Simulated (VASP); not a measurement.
Here is a VASP 6.6.1 calculation.

INCAR

```
SYSTEM = Ge
ALGO = Normal
DIPOL = 0.5 0.5 0.500
EDIFF = 1E-6
ENCUT = 520
GGA = PE
IDIPOL = 3
ISIF = 2
ISMEAR = 0
LASPH = .True.
LCHARG = .False.
LDIPOL = .True.
LREAL = .False.
LWAVE = .False.
NBANDS = 21
NELM = 80
PREC = Accurate
SIGMA = 0.1
```

Contents of KPOINTS:

```
k-points
0
Gamma
  12 12 1
  0 0 0
```

POSCAR

```
Ge
1.0
    3.9860000000      0.0000000000      0.0000000000
   -1.9930000000      3.4519772595      0.0000000000
    0.0000000000      0.0000000000     28.0000000000
Ge
2
Direct
    0.3333333333      0.6666666667      0.5051964286
    0.6666666667      0.3333333333      0.4948035714
```

Potentials or basis: VASP PAW PBE potentials, release 64 (Ge_d).

The run is started by

```sh
$ cat potpaw_PBE.64/Ge_d/POTCAR > POTCAR
$ mpirun -np 1 vasp_std > vasp.out
```

Estimate the band gap on the k mesh.

zero (bands 14 and 15 overlap by 0.40 eV).

Predict the largest force.

0.616 eV/Å.

Forces in eV/Å, atoms in the order of the input:
```
Ge   0.000  0.000  0.616
Ge   0.000  0.000 -0.616
```

Cost: the PBE single point behind this (2 atoms in its input) took 3.7 min of wall time on one MPI rank of Intel Xeon Platinum 8375C (Ice Lake). The host was shared with other jobs.
